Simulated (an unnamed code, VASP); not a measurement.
**Two plane-wave programs on Ge**

```xyz
2
Lattice="0.0000 2.4454 2.4454 2.4454 0.0000 2.4454 2.4454 2.4454 0.0000" Properties=species:S:1:pos:R:3 pbc="T T T"
Ge   -0.6114   -0.6114   -0.6114
Ge    0.6114    0.6114    0.6114
```

Change from the starting cell: volume scaled by 0.64, PAW files.

Alike in both runs: task single point; functional r2SCAN; k mesh 12 × 12 × 12; occupations fermi-dirac, width 0.08 eV; no spin polarisation.

```csv
,VASP,unnamed code
version,VASP 6.6.1,unnamed code
potentials or method,"VASP PAW PBE potentials, release 64 (Ge_d)","PAW with the unnamed code's default frozen-core files, scalar-relativistic"
plane-wave cutoff (eV),520,500
valence electrons in the cell,28,28
```

|  | VASP | unnamed code | unnamed code less VASP |
| --- | --- | --- | --- |
| pressure (GPa) | 87.6 | 87.3 | -0.33 |

VASP's potentials were made for PBE, not for r2SCAN. Both programs put the cell under a high pressure, so it lies far from rest at this level. With one functional, cell and mesh, what is left measures potentials, basis and numerics.

Noted on VASP's run: the cell as given lies far from equilibrium.

Run times:

- unnamed code: 4.1 s of wall time on 1 thread of an Intel Xeon Platinum 8375C (Ice Lake), started by `dft run input.yaml --threads 1 --pin off --max-ram 2048MiB --backend cpu --events-out ev --progress --plain --runs-dir out`.

Each run was timed once on a shared host, so it is rough. A time includes anything else that the run computed. The unnamed code was a development build.
